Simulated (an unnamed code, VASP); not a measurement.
ZnSiP2 in VASP and in the unnamed code

```
CELL_PARAMETERS angstrom
-2.68862 2.68862 5.23382
2.68862 -2.68862 5.23382
2.68862 2.68862 -5.23382
ATOMIC_POSITIONS crystal
Zn 0.00000 0.00000 0.00000
Zn 0.75000 0.25000 0.50000
Si 0.50000 0.50000 0.00000
Si 0.25000 0.75000 0.50000
P 0.37500 0.39184 0.51684
P 0.87500 0.85816 0.48316
P 0.60816 0.12500 0.98316
P 0.14184 0.62500 0.01684
```

Alike in both runs: functional r2SCAN; k mesh 8 × 8 × 8; occupations gaussian, width 0.02 eV; no spin polarisation.

The unnamed code relaxed the structure, and its values are those at the end. VASP's run is a single point on that final structure, the one shown.

|  | VASP | unnamed code |
| --- | --- | --- |
| version | VASP 6.6.1 | unnamed code |
| potentials or method | VASP PAW PBE potentials, release 64 (Zn, Si, P) | scalar-relativistic, plane waves, PAW |
| plane-wave cutoff (eV) | 550 | 500 |
| valence electrons in the cell | 52 | 52 |

```csv
,VASP,unnamed code,unnamed code less VASP
gap on the k mesh at the Fermi level (eV),1.57,1.56,-0.012
least direct gap on the mesh (eV),1.57,1.56,-0.012
pressure (GPa),-0.2,0.0,+0.23
rms of the force components (eV/Å),0.016,0.000,-0.0153
```

VASP's potentials were made for PBE, not for r2SCAN.

Run times:

|  | VASP | unnamed code |
| --- | --- | --- |
| wall time | not given | 135 s |
| run on | 1 core | 2 threads |
| processor | virtual AMD Turin | Intel Xeon Platinum 8488C (Sapphire Rapids) |
| launch command | `mpirun -np 1 vasp_std > vasp.out` | `dft run input.yaml --threads 2 --pin off --max-ram 5120MiB --backend cpu --events-out ev --progress --plain --runs-dir out` |

Each time is that of a single run on a shared host, so it is rough. The unnamed code's time covers its whole relaxation, of 4 steps. The unnamed code was a development build.
